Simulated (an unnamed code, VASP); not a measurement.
**Two plane-wave programs on BN**

```xyz
2
Lattice="0.0000 1.7707 1.8193 1.7707 0.0000 1.8193 1.7707 1.7707 0.0000" Properties=species:S:1:pos:R:3 pbc="T T T"
B     0.0000    0.0000    0.0000
N     0.8854    0.8854    0.9097
```

Change from the starting cell: epitaxial_xy strain -1.9%.

Alike in both runs: task single point; functional HSE06; k mesh 8 × 8 × 8; no spin polarisation.

```csv
,VASP,unnamed code
version,VASP 6.6.1,unnamed code
potentials or method,"VASP PAW PBE potentials, release 64 (B, N)","plane waves, PAW"
plane-wave cutoff (eV),520,420
occupations,"gaussian, width 0.01 eV",fixed
valence electrons in the cell,8,8
```

The unnamed code gave:

```
gap on the k mesh at the Fermi level (eV)                     : 5.57
pressure (GPa)                                                : 7.9
traceless stress, the component that is largest in VASP (GPa) : -12.50
```

Question: What did VASP give for the same quantities?

Answer: gap on the k mesh at the Fermi level (eV): 5.56; pressure (GPa): 8.5; traceless stress, the component that is largest in VASP (GPa): -12.50.

The unnamed code's warnings: stress exchange threshold loose, stress scf threshold loose.
